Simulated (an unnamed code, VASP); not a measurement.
P2C2O: VASP beside the unnamed code

```xyz
10
Lattice="2.9146 -0.0101 0.2002 0.1217 4.8378 -0.3587 0.8449 1.2454 7.3420" Properties=species:S:1:pos:R:3 pbc="T T T"
P     3.1524    2.4734    4.6540
P     1.6834    4.9697    5.4271
P     1.8878    1.4296    2.0591
P     0.7003    3.6829    1.2584
C     0.3912    2.2890    2.5924
C     2.0911    4.5789    1.8533
C     1.6548    1.6814    5.0332
C     3.1605    4.1220    5.1304
O     1.4994    5.3751    6.9817
O     1.7886    2.1873    0.6482
```

Change from the starting cell: the structure that the rattled cell fell into.

Alike in both runs: functional PBE; dispersion D3(BJ); k mesh 6 × 4 × 4; occupations gaussian, width 0.1 eV; no spin polarisation.

The unnamed code relaxed the structure, and its values are those at the end. VASP's run is a single point on that final structure, the one shown.

|  | VASP | unnamed code |
| --- | --- | --- |
| version | VASP 6.6.1 | unnamed code |
| potentials or method | VASP PAW PBE potentials, release 64 (P, C, O) | scalar-relativistic, plane waves, PAW |
| plane-wave cutoff (eV) | 520 | 420 |
| valence electrons in the cell | 48 | 48 |

The unnamed code gave:

- gap on the k mesh at the Fermi level (eV): 1.07
- least direct gap on the mesh (eV): 1.40
- pressure (GPa): 0.1
- rms of the force components (eV/Å): 0.015

Problem. Estimate VASP's values.

Solution. gap on the k mesh at the Fermi level (eV): 1.04; least direct gap on the mesh (eV): 1.39; pressure (GPa): -0.6; rms of the force components (eV/Å): 0.028.

Cost of the runs:

- unnamed code: 10 min of wall time on 1 thread of an Arm Neoverse N1, started by `dft run input.yaml --threads 1 --pin off --max-ram 2560MiB --backend cpu --events-out ev --progress --plain --runs-dir out`.

Each time is that of a single run on a shared host, so it is rough. The unnamed code's time covers its whole relaxation, of 16 steps. The unnamed code was a development build.
